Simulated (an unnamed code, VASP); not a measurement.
# As: VASP beside the unnamed code

File INCAR:

```
SYSTEM = As
PREC     = Accurate       ! precision mode
ENCUT    = 600            ! plane-wave cutoff, eV
EDIFF    = 1E-6           ! SCF threshold, eV
ISMEAR   = 0              ! smearing method
SIGMA    = 0.02           ! smearing width, eV
LREAL    = .False.        ! projectors in reciprocal space
LASPH    = .True.         ! aspherical terms in the spheres
NELM     = 80             ! most SCF steps
ALGO     = Normal         ! electronic algorithm
ISIF     = 3              ! what is computed and relaxed
LWAVE    = .False.        ! write WAVECAR
LCHARG   = .False.        ! write CHGCAR
GGA      = PE             ! functional
IBRION   = 2              ! ionic algorithm
NSW      = 100            ! ionic steps
EDIFFG   = -0.01          ! ionic threshold
```

KPOINTS

```
regular mesh
0
Gamma
  9 9 9
  0 0 0
```

The input POSCAR:

```
As
1.0
    1.8050605484      1.0421521935     11.4263329869
   -1.8050605484      1.0421521935     11.4263329869
    0.0000000000     -2.0843043870     11.4263329869
As
4
Direct
    0.0682070465      0.0682070465      0.0682070465
    0.9317929535      0.9317929535      0.9317929535
    0.2245718719      0.2245718719      0.2245718719
    0.7754281281      0.7754281281      0.7754281281
```

Input for the unnamed code:

```yaml
crystal:
  lattice:
    - [1.8050605484, 1.0421521935, 11.4263329869]
    - [-1.8050605484, 1.0421521935, 11.4263329869]
    - [0.0, -2.084304387, 11.4263329869]
  atoms:
    - { symbol: As, position: [0.0682070465, 0.0682070465, 0.0682070465] }
    - { symbol: As, position: [0.9317929535, 0.9317929535, 0.9317929535] }
    - { symbol: As, position: [0.2245718719, 0.2245718719, 0.2245718719] }
    - { symbol: As, position: [0.7754281281, 0.7754281281, 0.7754281281] }
basis:
  ecutwfc: 420
kpoints:
  mp_grid: { grid: [9, 9, 9] }
hamiltonian:
  xc: pbe
scf:
  occupations: { method: gaussian, width: 0.02 }
output:
  forces: true
  stress: true
  eigenvalues: true
relax:
  adjacent_minimum: "off"
  f_tol: 0.01
  max_steps: 80
  cell: { stress_tol: 0.05 }
```

Alike in both runs: task relaxation of cell and atoms; functional PBE; k mesh 9 × 9 × 9; occupations gaussian, width 0.02 eV; no spin polarisation.

|  | VASP | unnamed code |
| --- | --- | --- |
| version | VASP 6.6.1 | unnamed code |
| potentials or method | VASP PAW PBE potentials, release 64 (As) | scalar-relativistic, plane waves, PAW |
| plane-wave cutoff (eV) | 600 | 420 |
| valence electrons in the cell | 20 | 60 |

```tsv
	VASP	unnamed code	unnamed code less VASP
gap on the k mesh at the Fermi level, each at its own relaxed structure (eV)	1.06	1.08	+0.011
relaxed volume (Å³/atom)	32.34	32.24	-0.101
relaxed length of the cell vector where the two differ most in proportion (Å)	11.631	11.615	-0.0157
```

VASP's potentials hold 20 valence electrons a cell and the unnamed code's 60, so a difference there can come from the potentials and not from the codes.
